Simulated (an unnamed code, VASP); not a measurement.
**KCl: VASP beside the unnamed code**

```
CELL_PARAMETERS angstrom
5.34367 0.00000 0.00000
-2.67184 4.62776 0.00000
0.00000 0.00000 6.23905
ATOMIC_POSITIONS crystal
K 0.33333 0.66667 0.25000
K 0.66667 0.33333 0.75000
Cl 0.66667 0.33333 0.25000
Cl 0.33333 0.66667 0.75000
```

Alike in both runs: task single point; functional HSE06; k mesh 6 × 6 × 2; no spin polarisation.

|  | VASP | unnamed code |
| --- | --- | --- |
| version | VASP 6.6.1 | unnamed code |
| potentials or method | VASP PAW PBE potentials, release 64 (K_sv, Cl) | plane waves, PAW |
| plane-wave cutoff (eV) | 520 | 420 |
| occupations | gaussian, width 0.01 eV | fixed |
| valence electrons in the cell | 32 | 32 |

```csv
,VASP,unnamed code,unnamed code less VASP
gap on the k mesh at the Fermi level (eV),6.01,6.02,+0.002
pressure (GPa),0.3,0.3,-0.02
"traceless stress, the component that is largest in VASP (GPa)",0.12,0.13,+0.004
```

The unnamed code's warnings: stress exchange threshold loose, stress scf threshold loose.

The k mesh is coarse, so the values compare programs but aren't converged.

Time and hardware:

|  | VASP | unnamed code |
| --- | --- | --- |
| wall time | not given | 43 s |
| run on | 2 cores (one MPI rank each) | 4 threads |
| processor | Intel Xeon Platinum 8259CL (Skylake/Cascade Lake) | Arm Neoverse N1 |
| launch command | `mpirun -np 2 vasp_std > vasp.out` | `dft run input.yaml --threads 4 --pin off --max-ram 3686MiB --backend cpu --events-out ev --progress --plain --runs-dir out` |

Each run was timed once on a shared host, so it is rough. A time includes anything else that the run computed. The unnamed code was a development build. These times show the scale of the cost.
